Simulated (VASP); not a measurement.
Set up this calculation in VASP 6.6.1, as the native input.

| Quantity | Value |
| --- | --- |
| Task | single point |
| Functional | PBE |
| Potentials or basis | VASP PAW PBE potentials, release 64 (B, N) |
| Cutoff | 520 eV |
| k mesh | 12 × 12 × 4 |
| Occupations | gaussian, width 0.03 eV |
| Spin | no spin polarisation |
| Dipole correction | no |
| Further INCAR settings | ALGO = Normal; EDIFF = 1e-06; NBANDS = 36 |

The structure of BN (an interface model) lies in POSCAR:

```
BN
1.0
    2.5626608687      0.0000000000      0.0000000000
   -1.2813303841      2.2193294034      0.0000000000
    0.0000000000      0.0000000000     12.5544241000
B N
6 6
Direct
    0.0000000000      0.0000000000      0.0000000000
    0.3333330000      0.6666670000      0.1666666134
    0.6666670000      0.3333330000      0.3333333067
    0.0000000000      0.0000000000      0.4999999200
    0.6666670000      0.3333330000      0.6666666134
    0.3333330000      0.6666670000      0.8333332267
    0.0000000000      0.0000000000      0.1250000000
    0.3333330000      0.6666670000      0.2916666134
    0.6666670000      0.3333330000      0.4583333067
    0.0000000000      0.0000000000      0.6249999200
    0.6666670000      0.3333330000      0.7916666134
    0.3333330000      0.6666670000      0.9583332267
```

These files were run (other wordings do the same):

INCAR

```
PREC = Accurate
ENCUT = 520
EDIFF = 1E-6
ISMEAR = 0
SIGMA = 0.03
LREAL = False
LASPH = True
NELM = 120
ALGO = Normal
ISIF = 2
LWAVE = False
LCHARG = False
GGA = PE
NBANDS = 36
GGA_COMPAT = False
```

KPOINTS

```
regular mesh
0
Gamma
  12 12 4
```

Potentials or basis: VASP PAW PBE potentials, release 64 (B, N).

The run is started by

```sh
$ cat potpaw_PBE.64/B/POTCAR potpaw_PBE.64/N/POTCAR > POTCAR
$ mpirun -np 1 vasp_std > vasp.out
```

It gave:

* Pressure: 0.7 GPa
* Largest force: 0.183 eV/Å
* Band gap on the k mesh: 5.20 eV (least direct gap 7.16 eV)

Wall time 2.6 min on 1 thread of Intel(R) Xeon(R) Processor (Emerald Rapids), with other jobs on the host, peak memory 0.24 GiB.
